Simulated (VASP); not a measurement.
# AlN (P6_3/mmc) in VASP: a series of runs

AlN is run at these levels: PBEsol, r2SCAN, PBE; tasks: single point.

Program: VASP 6.6.1. These are calculated values, not measurements. Logs are shortened: lines on timing, memory, paths and dates and some standing lists are left out, and cuts for length are marked.

### Step 1. The cell of the first run

It takes space group P6_3/mmc (No. 194, hexagonal). The conventional cell has a = 3.292 Å, b = 3.292 Å, c = 4.137 Å, α = 90.00°, β = 90.00°, γ = 120.00°. Within 2.5 Å of Al (site symmetry -6m2) lie 5 N at 1.90 to 2.07 Å. N (site symmetry -6m2) has 5 Al at 1.90 to 2.07 Å within 2.5 Å.

### Step 2. Single point, PBEsol

INCAR reads:

```
SYSTEM = AlN
PREC     = Accurate       ! precision mode
ENCUT    = 600            ! plane-wave cutoff, eV
EDIFF    = 1E-6           ! SCF threshold, eV
ISMEAR   = 0              ! smearing method
SIGMA    = 0.01           ! smearing width, eV
LREAL    = .FALSE.        ! projectors in reciprocal space
LASPH    = .TRUE.         ! aspherical terms in the spheres
NELM     = 120            ! most SCF steps
ALGO     = Normal         ! electronic algorithm
ISIF     = 2              ! what is computed and relaxed
LWAVE    = .FALSE.        ! write WAVECAR
LCHARG   = .FALSE.        ! write CHGCAR
GGA      = PS             ! functional
NBANDS   = 16             ! bands
GGA_COMPAT= .FALSE.
```

KPOINTS reads:

```
regular mesh
0
G
  3 3 2
  0 0 0
```

POSCAR reads:

```
AlN
1.0
    3.2923467877      0.0000000000      0.0000000000
   -1.6461733939      2.8512559562      0.0000000000
    0.0000000000      0.0000000000      4.1369586102
Al N
2 2
Direct
    0.3333333333      0.6666666667      0.2500000000
    0.6666666667      0.3333333333      0.7500000000
    0.6666666667      0.3333333333      0.2500000000
    0.3333333333      0.6666666667      0.7500000000
```

Potentials or basis: VASP PAW PBE potentials, release 64 (Al, N).

Started as:

```bash
> cat potpaw_PBE.64/Al/POTCAR potpaw_PBE.64/N/POTCAR > POTCAR
> mpirun -np 1 vasp_std > vasp.out
```

OUTCAR:

```text
SYSTEM = AlN
   PREC = Accurate
   ENCUT = 600
   EDIFF = 1E-6
   ISMEAR = 0
   LREAL = .FALSE.
   LASPH = .TRUE.
   NELM = 120
   ISIF = 2
   GGA = PS

 ion  position               nearest neighbor table
   1  0.333  0.667  0.250-   3 1.90   3 1.90   3 1.90   4 2.07   4 2.07   2 2.81   2 2.81   2 2.81
                             2 2.81   2 2.81   2 2.81
   2  0.667  0.333  0.750-   4 1.90   4 1.90   4 1.90   3 2.07   3 2.07   1 2.81   1 2.81   1 2.81
                             1 2.81   1 2.81   1 2.81
   3  0.667  0.333  0.250-   1 1.90   1 1.90   1 1.90   2 2.07   2 2.07
   4  0.333  0.667  0.750-   2 1.90   2 1.90   2 1.90   1 2.07   1 2.07

  LATTYP: Found a hexagonal cell.
 ALAT       =     3.2923467877
 C/A-ratio  =     1.2565379278

  Lattice vectors:

 A1 = (   3.2923467877,   0.0000000000,   0.0000000000)
 A2 = (  -1.6461733939,   2.8512559562,   0.0000000000)
 A3 = (   0.0000000000,   0.0000000000,   4.1369586102)

Analysis of symmetry for initial positions (statically):
=====================================================================
 Subroutine PRICEL returns:
 Original cell was already a primitive cell.

 Routine SETGRP: Setting up the symmetry group for a
 hexagonal supercell.

 Subroutine GETGRP returns: Found 24 space group operations
 (whereof 12 operations were pure point group operations)
 out of a pool of 24 trial point group operations.

The static configuration has the point symmetry D_3d.
 The point group associated with its full space group is D_6h.

Analysis of symmetry for dynamics (positions and initial velocities):
=====================================================================
 Subroutine PRICEL returns:
 Original cell was already a primitive cell.

 Routine SETGRP: Setting up the symmetry group for a
 hexagonal supercell.

 Subroutine GETGRP returns: Found 24 space group operations
 (whereof 12 operations were pure point group operations)
 out of a pool of 24 trial point group operations.

The dynamic configuration has the point symmetry D_3d.
 The point group associated with its full space group is D_6h.

 Subroutine INISYM returns: Found 24 space group operations
 (whereof 12 operations are pure point group operations),
 and found     1 'primitive' translations

----------------------------------------------------------------------------------------

                                     Primitive cell

  volume of cell :      38.8350

  direct lattice vectors                    reciprocal lattice vectors
     3.292346788  0.000000000  0.000000000     0.303734711  0.175361317  0.000000000
    -1.646173394  2.851255956  0.000000000     0.000000000  0.350722634  0.000000000
     0.000000000  0.000000000  4.136958610     0.000000000  0.000000000  0.241723472

  length of vectors
     3.292346788  3.292346788  4.136958610     0.350722634  0.350722634  0.241723472

  position of ions in fractional coordinates (direct lattice)
     0.333333333  0.666666667  0.250000000
     0.666666667  0.333333333  0.750000000
     0.666666667  0.333333333  0.250000000
     0.333333333  0.666666667  0.750000000

  ion indices of the primitive-cell ions
   primitive index   ion index
                 1           1
                 2           2
                 3           3
                 4           4

----------------------------------------------------------------------------------------

 KPOINTS: regular mesh

Automatic generation of k-mesh.
 Grid dimensions read from file:
 generate k-points for:    3    3    2

 Generating k-lattice:

  Cartesian coordinates                     Fractional coordinates (reciprocal lattice)
     0.101244904  0.058453772  0.000000000     0.333333333  0.000000000  0.000000000
     0.000000000  0.116907545  0.000000000     0.000000000  0.333333333  0.000000000
     0.000000000  0.000000000  0.120861736     0.000000000  0.000000000  0.500000000

  Length of vectors
     0.116907545  0.116907545  0.120861736

  Shift w.r.t. Gamma in fractional coordinates (k-lattice)
     0.000000000  0.000000000  0.000000000

 Subroutine IBZKPT returns following result:
 ===========================================

 Found      6 irreducible k-points:

 Following reciprocal coordinates:
            Coordinates               Weight
  0.000000  0.000000  0.000000      1.000000
  0.333333  0.000000  0.000000      6.000000
  0.333333  0.333333  0.000000      2.000000
  0.000000  0.000000  0.500000      1.000000
  0.333333  0.000000  0.500000      6.000000
  0.333333  0.333333  0.500000      2.000000
   k-points           NKPTS =      6   k-points in BZ     NKDIM =      6   number of bands    NBANDS=     16
   number of dos      NEDOS =    301   number of ions     NIONS =      4
   total plane-waves  NPLWV =  28224
   dimension x,y,z NGX =    28 NGY =   28 NGZ =   36
   dimension x,y,z NGXF=    56 NGYF=   56 NGZF=   72
   ions per type =               2   2
   NGX,Y,Z   is equivalent  to a cutoff of  14.14, 14.14, 14.47 a.u.
   NGXF,Y,Z  is equivalent  to a cutoff of  28.28, 28.28, 28.93 a.u.
 SYSTEM =  AlN
   PREC   = accura    normal or accurate (medium, high low for compatibility)
   ISTART =      0    job   : 0-new  1-cont  2-samecut
   ICHARG =      2    charge: 1-file 2-atom 10-const
   ISPIN  =      1    spin polarized calculation?
   LNONCOLLINEAR =      F non collinear calculations
   LSORBIT =      F    spin-orbit coupling
   LASPH  =      T    aspherical Exc in radial PAW
   ENCUT  =  600.0 eV  44.10 Ry    6.64 a.u.   6.58  6.58  8.26*2*pi/ulx,y,z
   NELM   =    120;   NELMIN=  2; NELMDL= -5     # of ELM steps
   EDIFF  = 0.1E-05   stopping-criterion for ELM
   LREAL  =      F    real-space projection
   EDIFFG = 0.1E-04   stopping-criterion for IOM
   NSW    =      0    number of steps for IOM
   IBRION =     -1    ionic relax: 0-MD 1-quasi-New 2-CG
   NFREE  =      0    steps in history (QN), initial steepest desc. (CG)
   ISIF   =      2    stress and relaxation
   ISYM   =      2    0-nonsym 1-usesym 2-fastsym
   POTIM  = 0.5000    time-step for ionic-motion
   TEBEG  =    0.0;   TEEND  =   0.0 temperature during run
   PSTRESS=    0.0 pullay stress
   NELECT =      16.0000    total number of electrons
   NUPDOWN=      -1.0000    fix difference up-down
   EMIN   =  10.00;   EMAX   =-10.00  energy-range for DOS
   EFERMI =   0.00;   METHOD = LEGACY
   ISMEAR =     0;   SIGMA  =   0.01  broadening in eV -4-tet -1-fermi 0-gaus
   EFERMI_NEDOS =   21; number of points for ismear=-14 and -15
   IALGO  =     38    algorithm
   IMIX   =      4    mixing-type and parameters
     AMIX     =   0.40;   BMIX     =  1.00
     AMIX_MAG =   1.60;   BMIX_MAG =  1.00
  volume/ion in A,a.u.               =       9.71        65.52
  Fermi-wavevector in a.u.,A,eV,Ry     =   1.218168  2.302004 20.190137  1.483933
  Thomas-Fermi vector in A             =   2.353464
   LORBIT       =      0    0 simple, 1 ext, 2 COOP (PROOUT), +10 PAW based schemes
   GGA     = PS    functional components
   LHFCALC =     F    Hartree Fock is set to
   AEXX    =    0.0000 exact exchange contribution
   IVDW    =     0    specifies the selected vdW correction
   LEPSILON=     F    determine dielectric tensor
   LRPA    =     F    only Hartree local field effects (RPA)
 non-spin polarized calculation
 Gauss-broadening in eV      SIGMA  =   0.01
  energy-cutoff  :      600.00
  volume of cell :       38.83
 maximum number of plane-waves:      1313
 NGX is ok and might be reduce to    28
   NGX = 13   NGY = 13   NGZ = 17

 number of electron      16.0000002 magnetization

 Free energy of the ion-electron system (eV)
  ---------------------------------------------------
  ext. energy  EPLUGINS =         0.00000000
  ---------------------------------------------------
  free energy    TOTEN  =       -30.88561019 eV

  energy without entropy =      -30.88561019  energy(sigma->0) =      -30.88561019

 E-fermi :   8.1926     XC(G=0): -11.4558

 val. band max:        8.1245085521   @ k =   0.0000   0.0000   0.0000
 cond. band min:      11.4998544238   @ k =   0.0000   0.0000   0.0000
 fundamental gap:      3.3753458717
 Fermi energy:         8.1925620954

 k-point     1 :       0.0000    0.0000    0.0000
  band No.  band energies     occupation
      1      -8.8148      2.00000
      2      -4.9814      2.00000
      3       1.0799      2.00000
      4       4.7760      2.00000
      5       4.7760      2.00000
      6       6.5015      2.00000
[... 8 lines left out ...]
     15      20.0018      0.00000
     16      20.0607      0.00000

 k-point     2 :       0.3333    0.0000    0.0000
  band No.  band energies     occupation
      1      -7.6358      2.00000
      2      -5.2231      2.00000
      3       2.1634      2.00000
      4       2.3741      2.00000
      5       3.7714      2.00000
      6       4.3281      2.00000
[... 8 lines left out ...]
     15      19.5152      0.00000
     16      21.1850      0.00000

 k-point     3 :       0.3333    0.3333    0.0000
  band No.  band energies     occupation
      1      -6.1710      2.00000
      2      -6.1710      2.00000
      3       1.2273      2.00000
      4       3.5918      2.00000
      5       3.5918      2.00000
      6       4.2555      2.00000
[... 8 lines left out ...]
     15      20.2565      0.00000
     16      20.4113      0.00000

 k-point     4 :       0.0000    0.0000    0.5000
  band No.  band energies     occupation
      1      -7.3244      2.00000
      2      -7.3244      2.00000
      3       4.3618      2.00000
      4       4.3618      2.00000
      5       5.5977      2.00000
      6       5.5977      2.00000
[... 8 lines left out ...]
     15      18.6805      0.00000
     16      18.6805      0.00000

 k-point     5 :       0.3333    0.0000    0.5000
  band No.  band energies     occupation
      1      -6.4763      2.00000
      2      -6.4763      2.00000
      3       1.5065      2.00000
      4       1.5065      2.00000
      5       4.9902      2.00000
      6       4.9902      2.00000
[... 8 lines left out ...]
     15      19.1518      0.00000
     16      19.1518      0.00000

 k-point     6 :       0.3333    0.3333    0.5000
  band No.  band energies     occupation
      1      -5.9401      2.00000
      2      -5.9401      2.00000
      3       1.1320      2.00000
      4       1.1320      2.00000
      5       2.8467      2.00000
      6       2.8467      2.00000
[... 8 lines left out ...]
     15      20.8980      0.00000
     16      20.8980      0.00000

------------------------ aborting loop because EDIFF is reached ----------------------------------------

  FORCE on cell =-STRESS in cart. coord.  units (eV):
  Direction    XX          YY          ZZ          XY          YZ          ZX
  --------------------------------------------------------------------------------------
  -------------------------------------------------------------------------------------
  Total        0.5468602      0.5468602     -0.2102959     -0.0000000      0.0000000      0.0000000
  in kB       22.5612919     22.5612919     -8.6759782     -0.0000000      0.0000000      0.0000000
  external PRESSURE =      12.1488685 kB  Pullay stress =       0.0000000 kB

 VOLUME and BASIS-vectors are now :
 -----------------------------------------------------------------------------
  energy-cutoff  :      600.00
  volume of cell :       38.83
      direct lattice vectors                 reciprocal lattice vectors
     3.292346788  0.000000000  0.000000000     0.303734711  0.175361317  0.000000000
    -1.646173394  2.851255956  0.000000000     0.000000000  0.350722634  0.000000000
     0.000000000  0.000000000  4.136958610     0.000000000  0.000000000  0.241723472

 POSITION                                       TOTAL-FORCE (eV/Angst)
 -----------------------------------------------------------------------------------
     -0.00000      1.90084      1.03424         0.000000      0.000000      0.000000
      1.64617      0.95042      3.10272        -0.000000     -0.000000      0.000000
      1.64617      0.95042      1.03424        -0.000000     -0.000000      0.000000
     -0.00000      1.90084      3.10272         0.000000      0.000000      0.000000
 -----------------------------------------------------------------------------------
    total drift:                                0.000000     -0.000000      0.000000

  FREE ENERGIE OF THE ION-ELECTRON SYSTEM (eV)
  ---------------------------------------------------
  free  energy   TOTEN  =       -30.8856101928 eV

  energy  without entropy=      -30.8856101928  energy(sigma->0) =      -30.88561019
```

Run time: 5.5 s. Hardware: 1 thread of AMD EPYC 9R14 (Zen 4), shared host; peak memory 0.12 GiB.

Results:

- Free energy: -30.8856 eV
- Pressure: 1.2 GPa
- Band gap on the k mesh: 3.38 eV, direct

Stress tensor (GPa, compression positive):
```
 2.26  0.00  0.00
 0.00  2.26  0.00
 0.00  0.00 -0.87
```

Levels at points of the mesh, in eV from the valence-band top:
```csv
k point,band 5,band 6,band 7,band 8,band 9,band 10,band 11,band 12
"(0.00, 0.00, 0.00)",-3.35,-1.62,-1.62,0.00,3.38,4.52,8.24,8.24
"(0.00, 0.00, 0.50)",-2.53,-2.53,-2.53,-2.53,5.73,5.73,8.40,8.40
```

Caveat: the k points lie up to 0.76 Å⁻¹ apart; the PAW data sets were made with another functional, which shifts forces and pressure a little.

(Part 1 of 2 ends here.)
